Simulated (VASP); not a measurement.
# Si3Os (Fm-3m) in VASP: a series of runs

Runs on Si3Os. Level: PBE. Tasks: relaxation of cell and atoms, single point.

Everything below comes from runs of VASP 6.6.1. Logs are shortened: lines on timing, memory, paths and dates and some standing lists are left out, and cuts for length are marked.

## (1) The cell of the first run

Symmetry: Fm-3m, No. 225, cubic system. The conventional cell has a = 6.423 Å, b = 6.423 Å, c = 6.423 Å, α = 90.00°, β = 90.00°, γ = 90.00°. Si (site symmetry m-3m) has 8 Si at 2.78 Å and 6 Os at 3.21 Å within 3.7 Å. Within 3.7 Å of Si (site symmetry -43m) lie 10 Si at 2.78 to 3.21 Å and 4 Os at 2.78 Å. Os (site symmetry m-3m) has 14 Si at 2.78 to 3.21 Å within 3.7 Å.

## (2) Relaxation of cell and atoms, PBE

INCAR reads:

```
SYSTEM = Si3Os
PREC = Accurate ; ENCUT = 600
EDIFF = 1E-7 ; ISMEAR = 0
SIGMA = 0.1 ; LREAL = .False.
LASPH = .True. ; NELM = 120
ALGO = Normal ; ISIF = 3
LWAVE = .False. ; LCHARG = .False.
GGA = PE ; IBRION = 2
NSW = 90 ; EDIFFG = -0.04
GGA_COMPAT = .False. ; NELMIN = 4
```

KPOINTS reads:

```
Automatic mesh
0
Gamma
  6 6 6
  0 0 0
```

POSCAR reads:

```
Si3Os
1.0
    0.0000000000      3.2114490742      3.2114490742
    3.2114490742      0.0000000000      3.2114490742
    3.2114490742      3.2114490742      0.0000000000
Si Os
3 1
Direct
    0.5000000000      0.5000000000      0.5000000000
    0.2500000000      0.2500000000      0.2500000000
    0.7500000000      0.7500000000      0.7500000000
    0.0000000000      0.0000000000      0.0000000000
```

Potentials or basis: VASP PAW PBE potentials, release 64 (Si, Os).

On the command line:

```sh
$ cat potpaw_PBE.64/Si/POTCAR potpaw_PBE.64/Os/POTCAR > POTCAR
$ mpirun -np 1 vasp_std > vasp.out
```

OUTCAR:

```text
SYSTEM = Si3Os
   PREC = Accurate
   ENCUT = 600
   EDIFF = 1E-7
   ISMEAR = 0
   LREAL = .False.
   LASPH = .True.
   NELM = 120
   ISIF = 3
   GGA = PE
   IBRION = 2
   NSW = 90
   EDIFFG = -0.04
   NELMIN = 4

 ion  position               nearest neighbor table
   1  0.500  0.500  0.500-   2 2.78   2 2.78   2 2.78   3 2.78   3 2.78   3 2.78   3 2.78   2 2.78
                             4 3.21   4 3.21   4 3.21   4 3.21   4 3.21   4 3.21
   2  0.250  0.250  0.250-   4 2.78   4 2.78   4 2.78   1 2.78   1 2.78   1 2.78   4 2.78   1 2.78

   3  0.750  0.750  0.750-   1 2.78   1 2.78   1 2.78   4 2.78   4 2.78   4 2.78   4 2.78   1 2.78

   4  0.000  0.000  0.000-   3 2.78   3 2.78   3 2.78   2 2.78   2 2.78   2 2.78   3 2.78   2 2.78
                             1 3.21   1 3.21   1 3.21   1 3.21   1 3.21   1 3.21

  LATTYP: Found a face centered cubic cell.
 ALAT       =     6.4228981484

  Lattice vectors:

 A1 = (   0.0000000000,   3.2114490742,   3.2114490742)
 A2 = (   3.2114490742,   0.0000000000,   3.2114490742)
 A3 = (   3.2114490742,   3.2114490742,   0.0000000000)

Analysis of symmetry for initial positions (statically):
=====================================================================
 Subroutine PRICEL returns:
 Original cell was already a primitive cell.

 Routine SETGRP: Setting up the symmetry group for a
 face centered cubic supercell.

 Subroutine GETGRP returns: Found 48 space group operations
 (whereof 48 operations were pure point group operations)
 out of a pool of 48 trial point group operations.

The static configuration has the point symmetry O_h .

Analysis of symmetry for dynamics (positions and initial velocities):
=====================================================================
 Subroutine PRICEL returns:
 Original cell was already a primitive cell.

 Routine SETGRP: Setting up the symmetry group for a
 face centered cubic supercell.

 Subroutine GETGRP returns: Found 48 space group operations
 (whereof 48 operations were pure point group operations)
 out of a pool of 48 trial point group operations.

The dynamic configuration has the point symmetry O_h .

 Subroutine INISYM returns: Found 48 space group operations
 (whereof 48 operations are pure point group operations),
 and found     1 'primitive' translations

----------------------------------------------------------------------------------------

                                     Primitive cell

  volume of cell :      66.2420

  direct lattice vectors                    reciprocal lattice vectors
     0.000000000  3.211449074  3.211449074    -0.155692956  0.155692956  0.155692956
     3.211449074  0.000000000  3.211449074     0.155692956 -0.155692956  0.155692956
     3.211449074  3.211449074  0.000000000     0.155692956  0.155692956 -0.155692956

  length of vectors
[... 76 lines left out ...]
   NELM   =    120;   NELMIN=  4; NELMDL= -5     # of ELM steps
   EDIFF  = 0.1E-06   stopping-criterion for ELM
   LREAL  =      F    real-space projection
   EDIFFG = -.4E-01   stopping-criterion for IOM
   NSW    =     90    number of steps for IOM
   IBRION =      2    ionic relax: 0-MD 1-quasi-New 2-CG
   NFREE  =      1    steps in history (QN), initial steepest desc. (CG)
   ISIF   =      3    stress and relaxation
   ISYM   =      2    0-nonsym 1-usesym 2-fastsym
   POTIM  = 0.5000    time-step for ionic-motion
   TEBEG  =    0.0;   TEEND  =   0.0 temperature during run
   PSTRESS=    0.0 pullay stress
   NELECT =      20.0000    total number of electrons
   NUPDOWN=      -1.0000    fix difference up-down
   EMIN   =  10.00;   EMAX   =-10.00  energy-range for DOS
   EFERMI =   0.00;   METHOD = LEGACY
   ISMEAR =     0;   SIGMA  =   0.10  broadening in eV -4-tet -1-fermi 0-gaus
   EFERMI_NEDOS =   21; number of points for ismear=-14 and -15
   IALGO  =     38    algorithm
   IMIX   =      4    mixing-type and parameters
     AMIX     =   0.40;   BMIX     =  1.00
     AMIX_MAG =   1.60;   BMIX_MAG =  1.00
  volume/ion in A,a.u.               =      16.56       111.76
  Fermi-wavevector in a.u.,A,eV,Ry     =   1.098265  2.075420 16.411156  1.206186
  Thomas-Fermi vector in A             =   2.234639
   LORBIT       =      0    0 simple, 1 ext, 2 COOP (PROOUT), +10 PAW based schemes
   GGA     = PE    functional components
   LHFCALC =     F    Hartree Fock is set to
   AEXX    =    0.0000 exact exchange contribution
   IVDW    =     0    specifies the selected vdW correction
   LEPSILON=     F    determine dielectric tensor
   LRPA    =     F    only Hartree local field effects (RPA)
 conjugate gradient relaxation of ions
 non-spin polarized calculation
 Gauss-broadening in eV      SIGMA  =   0.10
  energy-cutoff  :      600.00
  volume of cell :       66.24
 maximum number of plane-waves:      2231
   NGX = 19   NGY = 19   NGZ = 19

--------------------------------------- Ionic step        1  -------------------------------------------

 number of electron      19.9999999 magnetization

 Free energy of the ion-electron system (eV)
  ---------------------------------------------------
  ext. energy  EPLUGINS =         0.00000000
  ---------------------------------------------------
  free energy    TOTEN  =       -25.51939921 eV

  energy without entropy =      -25.50469447  energy(sigma->0) =      -25.51204684

 E-fermi :   7.6465     XC(G=0): -11.2689

 val. band max:        7.6340677014   @ k =   0.1667   0.0000   0.0000
 cond. band min:       7.7316578747   @ k =   0.5000   0.5000   0.0000
 fundamental gap:      0.0975901733
 Fermi energy:         7.6464513177

 k-point     1 :       0.0000    0.0000    0.0000
  band No.  band energies     occupation
      1      -4.5424      2.00000
      2       3.5810      2.00000
      3       3.5810      2.00000
      4       3.5810      2.00000
      5       3.9386      2.00000
      6       5.8413      2.00000
      7       5.8413      2.00000
      8       5.8484      2.00000
      9       6.3550      2.00000
     10       6.3550      2.00000
     11       6.3550      2.00000
     12      10.1105      0.00000
     13      10.1105      0.00000
     14      10.1105      0.00000
[... 366 lines left out ...]
--------------------------------------- Ionic step        4  -------------------------------------------

 number of electron      20.0000000 magnetization

 Free energy of the ion-electron system (eV)
  ---------------------------------------------------
  ext. energy  EPLUGINS =         0.00000000
  ---------------------------------------------------
  free energy    TOTEN  =       -26.49210747 eV

  energy without entropy =      -26.48393449  energy(sigma->0) =      -26.48802098

 E-fermi :  10.4527     XC(G=0): -12.1284

 val. band max:       10.4307034557   @ k =   0.1667   0.0000   0.0000
 cond. band min:      10.4761976659   @ k =   0.3333   0.1667   0.0000
 fundamental gap:      0.0454942102
 Fermi energy:        10.4526645106

 k-point     1 :       0.0000    0.0000    0.0000
  band No.  band energies     occupation
      1      -3.7451      2.00000
      2       4.9129      2.00000
      3       4.9129      2.00000
      4       4.9129      2.00000
      5       7.0257      2.00000
      6       7.4893      2.00000
      7       7.4893      2.00000
      8       8.2919      2.00000
      9       8.2919      2.00000
     10       8.2919      2.00000
     11       9.5077      2.00000
     12      12.9307      0.00000
     13      12.9307      0.00000
     14      12.9307      0.00000
[... 284 lines left out ...]
  FREE ENERGIE OF THE ION-ELECTRON SYSTEM (eV)
  ---------------------------------------------------
  free  energy   TOTEN  =       -26.4921074726 eV

  energy  without entropy=      -26.4839344915  energy(sigma->0) =      -26.48802098

 reached required accuracy - stopping structural energy minimisation
```

CONTCAR:

```text
Si3Os
   1.00000000000000
     0.0000000000000000    3.0119682752872259    3.0119682752872259
     3.0119682752872259   -0.0000000000000000    3.0119682752872259
     3.0119682752872259    3.0119682752872259   -0.0000000000000000
  Si              Os
     3     1
Direct
     0.5000000000000000    0.5000000000000000    0.5000000000000000
     0.2500000000000000    0.2500000000000000    0.2500000000000000
     0.7500000000000000    0.7500000000000000    0.7500000000000000
     1.0000000000000000    0.0000000000000000    1.0000000000000000

  0.00000000E+00  0.00000000E+00  0.00000000E+00
  0.00000000E+00  0.00000000E+00  0.00000000E+00
  0.00000000E+00  0.00000000E+00  0.00000000E+00
  0.00000000E+00  0.00000000E+00  0.00000000E+00
```

Wall time 89 s (1 thread of Intel Xeon 8481C, shared host); peak memory 0.22 GiB.

What came out:

* Free energy: -26.4921 eV
* Relaxed volume: 13.66 Å³/atom
* Relaxed cell: a = 4.260 Å, b = 4.260 Å, c = 4.260 Å, α = 60.00°, β = 60.00°, γ = 60.00°
* Space group after relaxing (to 0.1 Å): Fm-3m (No. 225)
* Energy gained by relaxing: 243.2 meV/atom
* Ionic steps: 4
* Pressure after relaxing: -0.1 GPa
* Band gap on the k mesh: zero (bands 10 and 11 overlap by 1.20 eV)

Step by step:
| step | energy change (eV) | largest force (eV/Å) | pressure (GPa) | volume (Å³) |
| --- | --- | --- | --- | --- |
| 1 | 0.0000 | 0.0000 | -21.87 | 66.24 |
| 2 | -0.1269 | 0.0000 | 40.03 | 46.85 |
| 3 | -0.9722 | 0.0000 | -0.76 | 54.86 |
| 4 | -0.9727 | 0.0000 | -0.05 | 54.65 |

Final structure:
```
CELL_PARAMETERS angstrom
0.00000 3.01197 3.01197
3.01197 0.00000 3.01197
3.01197 3.01197 0.00000
ATOMIC_POSITIONS crystal
Si 0.50000 0.50000 0.50000
Si 0.25000 0.25000 0.25000
Si 0.75000 0.75000 0.75000
Os 0.00000 0.00000 0.00000
```

Levels at points of the mesh, in eV from the Fermi level:
| k point | band 6 | band 7 | band 8 | band 9 | band 10 | band 11 | band 12 | band 13 | band 14 |
| --- | --- | --- | --- | --- | --- | --- | --- | --- | --- |
| (0.00, 0.00, 0.00) | -2.96 | -2.96 | -2.16 | -2.16 | -2.16 | -0.94 | 2.48 | 2.48 | 2.48 |
| (0.50, 0.00, 0.00) | -3.46 | -2.57 | -2.57 | -2.09 | -2.09 | 1.86 | 1.86 | 2.88 | 4.56 |
| (0.50, 0.50, 0.00) | -4.37 | -2.59 | -2.59 | -1.98 | 0.11 | 1.97 | 4.56 | 4.56 | 5.28 |

Caveat: the volume moved by over 15 % at a fixed basis, so the end points are rough; spin-orbit coupling is left out, which moves the levels of the heavy elements.

[end of part 1 of 2]

The gap in the log of VASP goes by the Fermi energy; the results here count the filled bands.